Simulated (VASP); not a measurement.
Here is a VASP 6.6.1 calculation.

INCAR

```
SYSTEM = CuI
ALGO = Normal
EDIFF = 1E-6
ENCUT = 520
GGA = PS
ISIF = 2
ISMEAR = 0
LASPH = .TRUE.
LCHARG = .FALSE.
LREAL = .FALSE.
LWAVE = .FALSE.
NBANDS = 16
NELM = 100
PREC = Accurate
SIGMA = 0.02
```

KPOINTS

```
k-points
0
G
  8 8 8
  0 0 0
```

File POSCAR:

```
CuI
1.0
    0.0000000000      3.0315000000      3.0315000000
    3.0315000000      0.0000000000      3.0315000000
    3.0315000000      3.0315000000      0.0000000000
I Cu
1 1
Direct
    0.0000000000      0.0000000000      0.0000000000
    0.7500000000      0.7500000000      0.7500000000
```

Potentials or basis: VASP PAW PBE potentials, release 64 (I, Cu).

Command:

```sh
$ cat potpaw_PBE.64/I/POTCAR potpaw_PBE.64/Cu/POTCAR > POTCAR
$ mpirun -np 1 vasp_std > vasp.out
```

(1) What does it give for the band gap on the k mesh?

(2) Estimate the pressure.

Answers

(1) 1.03 eV.

(2) -2.2 GPa.

Caveat: the PAW data sets were made with another functional, which shifts forces and pressure a little; spin-orbit coupling is left out, which moves the levels of the heavy elements.

Time and hardware: the PBEsol single point behind this (2 atoms in its input) took 15 s of wall time on one MPI rank of Intel Xeon Platinum 8488C (Sapphire Rapids). The host was shared with other jobs.
